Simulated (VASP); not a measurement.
# WSe2 in VASP: single point with PBEsol

Aim: the single point of WSe2 with PBEsol.

Program: VASP 6.6.1. These are calculated values, not measurements. Logs are shortened: lines on timing, memory, paths and dates and some standing lists are left out, and cuts for length are marked.

### Step 1. The cell of the first run

The cell holds a slab with vacuum, 3 atoms: a = 3.312 Å, b = 3.312 Å, c = 24.820 Å, α = 90.00°, β = 90.00°, γ = 120.00°.

### Step 2. Single point, PBEsol

Input file INCAR:

```
  PREC = Accurate
  ENCUT = 400
  EDIFF = 1E-6
  ISMEAR = 0
  SIGMA = 0.04
  LREAL = False
  LASPH = True
  NELM = 120
  ALGO = Normal
  ISIF = 2
  LWAVE = False
  LCHARG = True
  LDIPOL = True
  IDIPOL = 3
  DIPOL = 0.5 0.5 0.382
  GGA = PS
  LELF = True
  LVHAR = True
  LVACPOTAV = True
  NBANDS = 20
  GGA_COMPAT = False
  NELMDL = -8
```

Input file KPOINTS:

```
Automatic mesh
0
Gamma
  12 12 1
```

Input file POSCAR:

```
WSe2
1.0
    3.3116845464      0.0000000000      0.0000000000
   -1.6558422732      2.8680029465      0.0000000000
    0.0000000000      0.0000000000     24.8200000000
Se W
2 1
Direct
    0.6666666667      0.3333333333      0.3148984598
    0.6666666667      0.3333333333      0.4485057541
    0.3333333333      0.6666666667      0.3817230789
```

Potentials or basis: VASP PAW PBE potentials, release 64 (Se, W_sv).

Started as:

```console
> cat potpaw_PBE.64/Se/POTCAR potpaw_PBE.64/W_sv/POTCAR > POTCAR
> mpirun -np 1 vasp_std > vasp.out
```

OUTCAR:

```text
PREC = Accurate
   ENCUT = 400
   EDIFF = 1E-6
   ISMEAR = 0
   LREAL = False
   LASPH = True
   NELM = 120
   ISIF = 2
   GGA = PS
   NELMDL = -8

 ion  position               nearest neighbor table
   1  0.667  0.333  0.315-   3 2.53   3 2.53   3 2.53
   2  0.667  0.333  0.449-   3 2.53   3 2.53   3 2.53
   3  0.333  0.667  0.382-   2 2.53   2 2.53   2 2.53   1 2.53   1 2.53   1 2.53

  LATTYP: Found a hexagonal cell.
 ALAT       =     3.3116845464
 C/A-ratio  =     7.4946751879

  Lattice vectors:

 A1 = (   3.3116845464,   0.0000000000,   0.0000000000)
 A2 = (  -1.6558422732,   2.8680029465,   0.0000000000)
 A3 = (   0.0000000000,   0.0000000000,  24.8200000000)

Analysis of symmetry for initial positions (statically):
=====================================================================
 Subroutine PRICEL returns:
 Original cell was already a primitive cell.

 Routine SETGRP: Setting up the symmetry group for a
 hexagonal supercell.

 Subroutine GETGRP returns: Found  6 space group operations
 (whereof  6 operations were pure point group operations)
 out of a pool of 24 trial point group operations.

The static configuration has the point symmetry C_3v.

Analysis of symmetry for dynamics (positions and initial velocities):
=====================================================================
 Subroutine PRICEL returns:
 Original cell was already a primitive cell.

 Routine SETGRP: Setting up the symmetry group for a
 hexagonal supercell.

 Subroutine GETGRP returns: Found  6 space group operations
 (whereof  6 operations were pure point group operations)
 out of a pool of 24 trial point group operations.

The dynamic configuration has the point symmetry C_3v.

 Subroutine INISYM returns: Found  6 space group operations
 (whereof  6 operations are pure point group operations),
 and found     1 'primitive' translations

----------------------------------------------------------------------------------------

                                     Primitive cell

  volume of cell :     235.7384

  direct lattice vectors                    reciprocal lattice vectors
     3.311684546  0.000000000  0.000000000     0.301961128  0.174337338  0.000000000
    -1.655842273  2.868002946  0.000000000     0.000000000  0.348674677  0.000000000
     0.000000000  0.000000000 24.820000000     0.000000000  0.000000000  0.040290089

  length of vectors
[... 79 lines left out ...]
   LREAL  =      F    real-space projection
   EDIFFG = 0.1E-04   stopping-criterion for IOM
   NSW    =      0    number of steps for IOM
   IBRION =     -1    ionic relax: 0-MD 1-quasi-New 2-CG
   NFREE  =      0    steps in history (QN), initial steepest desc. (CG)
   ISIF   =      2    stress and relaxation
   ISYM   =      2    0-nonsym 1-usesym 2-fastsym
   POTIM  = 0.5000    time-step for ionic-motion
   TEBEG  =    0.0;   TEEND  =   0.0 temperature during run
   PSTRESS=    0.0 pullay stress
   NELECT =      26.0000    total number of electrons
   NUPDOWN=      -1.0000    fix difference up-down
   EMIN   =  10.00;   EMAX   =-10.00  energy-range for DOS
   EFERMI =   0.00;   METHOD = LEGACY
   ISMEAR =     0;   SIGMA  =   0.04  broadening in eV -4-tet -1-fermi 0-gaus
   EFERMI_NEDOS =   21; number of points for ismear=-14 and -15
   IALGO  =     38    algorithm
   IMIX   =      4    mixing-type and parameters
     AMIX     =   0.40;   BMIX     =  1.00
     AMIX_MAG =   1.60;   BMIX_MAG =  1.00
  volume/ion in A,a.u.               =      78.58       530.28
  Fermi-wavevector in a.u.,A,eV,Ry     =   0.785096  1.483615  8.386291  0.616375
  Thomas-Fermi vector in A             =   1.889362
   LORBIT       =      0    0 simple, 1 ext, 2 COOP (PROOUT), +10 PAW based schemes
   GGA     = PS    functional components
   LHFCALC =     F    Hartree Fock is set to
   AEXX    =    0.0000 exact exchange contribution
   IVDW    =     0    specifies the selected vdW correction
   LEPSILON=     F    determine dielectric tensor
   LRPA    =     F    only Hartree local field effects (RPA)
 non-spin polarized calculation
 Gauss-broadening in eV      SIGMA  =   0.04
  energy-cutoff  :      400.00
  volume of cell :      235.74
 maximum number of plane-waves:      4365
 NGX is ok and might be reduce to    24
   NGX = 11   NGY = 11   NGZ = 81

 dipolmoment           0.000000      0.000000     -0.000000 electrons x Angstroem

 number of electron      25.9999994 magnetization

 dipolmoment           0.000000      0.000000      0.000051 electrons x Angstroem

 Free energy of the ion-electron system (eV)
  ---------------------------------------------------
  ext. energy  EPLUGINS =         0.00000000
  ---------------------------------------------------
  free energy    TOTEN  =       -23.22224580 eV

  energy without entropy =      -23.22224580  energy(sigma->0) =      -23.22224580

 E-fermi :  -2.1637     XC(G=0):  -3.2261

 val. band max:       -2.3534071119   @ k =   0.3333   0.3333   0.0000
 cond. band min:      -0.8273865389   @ k =   0.3333   0.3333   0.0000
 fundamental gap:      1.5260205730
 Fermi energy:        -2.1636697695

 k-point     1 :       0.0000    0.0000    0.0000
  band No.  band energies     occupation
      1     -76.3368      2.00000
      2     -40.5718      2.00000
      3     -40.4625      2.00000
      4     -40.4625      2.00000
      5     -17.1283      2.00000
      6     -15.8121      2.00000
[... 426 lines left out ...]
     19       4.0607      0.00000
     20       6.3611      0.00000

------------------------ aborting loop because EDIFF is reached ----------------------------------------

  FORCE on cell =-STRESS in cart. coord.  units (eV):
  Direction    XX          YY          ZZ          XY          YZ          ZX
  --------------------------------------------------------------------------------------
  -------------------------------------------------------------------------------------
  Total       -0.9885023     -0.9885023      0.1124659      0.0000000      0.0000000      0.0000000
  in kB       -6.7182773     -6.7182773      0.7643653      0.0000000      0.0000000      0.0000000
  external PRESSURE =      -4.2240631 kB  Pullay stress =       0.0000000 kB

 VOLUME and BASIS-vectors are now :
 -----------------------------------------------------------------------------
  energy-cutoff  :      400.00
  volume of cell :      235.74
      direct lattice vectors                 reciprocal lattice vectors
     3.311684546  0.000000000  0.000000000     0.301961128  0.174337338  0.000000000
    -1.655842273  2.868002946  0.000000000     0.000000000  0.348674677  0.000000000
     0.000000000  0.000000000 24.820000000     0.000000000  0.000000000  0.040290089

 POSITION                                       TOTAL-FORCE (eV/Angst)
 -----------------------------------------------------------------------------------
      1.65584      0.95600      7.81578        -0.000000      0.000000     -0.034882
      1.65584      0.95600     11.13191         0.000000      0.000000      0.049826
     -0.00000      1.91200      9.47437         0.000000     -0.000000     -0.014945
 -----------------------------------------------------------------------------------
    total drift:                                0.000000     -0.000000      0.000613

  FREE ENERGIE OF THE ION-ELECTRON SYSTEM (eV)
  ---------------------------------------------------
  free  energy   TOTEN  =       -23.2222458049 eV

  energy  without entropy=      -23.2222458049  energy(sigma->0) =      -23.22224580

 vacuum level on the upper side and lower side of the slab         2.842         2.841
```

OSZICAR:

```text
N       E                     dE             d eps       ncg     rms          rms(c)
DAV:   1     0.154460742652E+03    0.15446E+03   -0.11827E+04   912   0.818E+02
DAV:   2    -0.104217896782E+02   -0.16488E+03   -0.16115E+03  1048   0.206E+02
DAV:   3    -0.240519864875E+02   -0.13630E+02   -0.13551E+02  1036   0.592E+01
[... 17 lines left out ...]
DAV:  21    -0.232222305165E+02   -0.29003E-04   -0.10759E-06   812   0.272E-03    0.140E-03
DAV:  22    -0.232222369082E+02   -0.63917E-05   -0.10458E-07   720   0.110E-03    0.602E-04
DAV:  23    -0.232222435153E+02   -0.66070E-05   -0.20720E-07   672   0.108E-03    0.483E-04
DAV:  24    -0.232222455061E+02   -0.19908E-05   -0.74727E-08   688   0.637E-04    0.772E-05
DAV:  25    -0.232222458049E+02   -0.29886E-06   -0.44707E-09   568   0.191E-04
   1 F= -.23222246E+02 E0= -.23222246E+02  d E =-.530220E-13
```

Wall time 2.5 min (1 thread of Intel Xeon 8481C, shared host); peak memory 0.3 GiB.

Results:

| Quantity | Value |
| --- | --- |
| Free energy | -23.2222 eV |
| Largest force | 0.050 eV/Å |
| Band gap on the k mesh | 1.53 eV |

Forces on the atoms (eV/Å):
```
Se   0.000  0.000 -0.035
Se   0.000  0.000  0.050
W    0.000  0.000 -0.015
```

Levels at points of the mesh, in eV from the valence-band top:
```
           k point  band 11  band 12  band 13  band 14  band 15  band 16
(0.00, 0.00, 0.00)    -1.27    -1.27    -0.26     2.96     2.96     3.18
(0.50, 0.00, 0.00)    -2.06    -0.97    -0.95     2.37     2.76     3.74
```

Caveat: the PAW data sets were made with another functional, which shifts forces and pressure a little; spin-orbit coupling is left out, which moves the levels of the heavy elements.
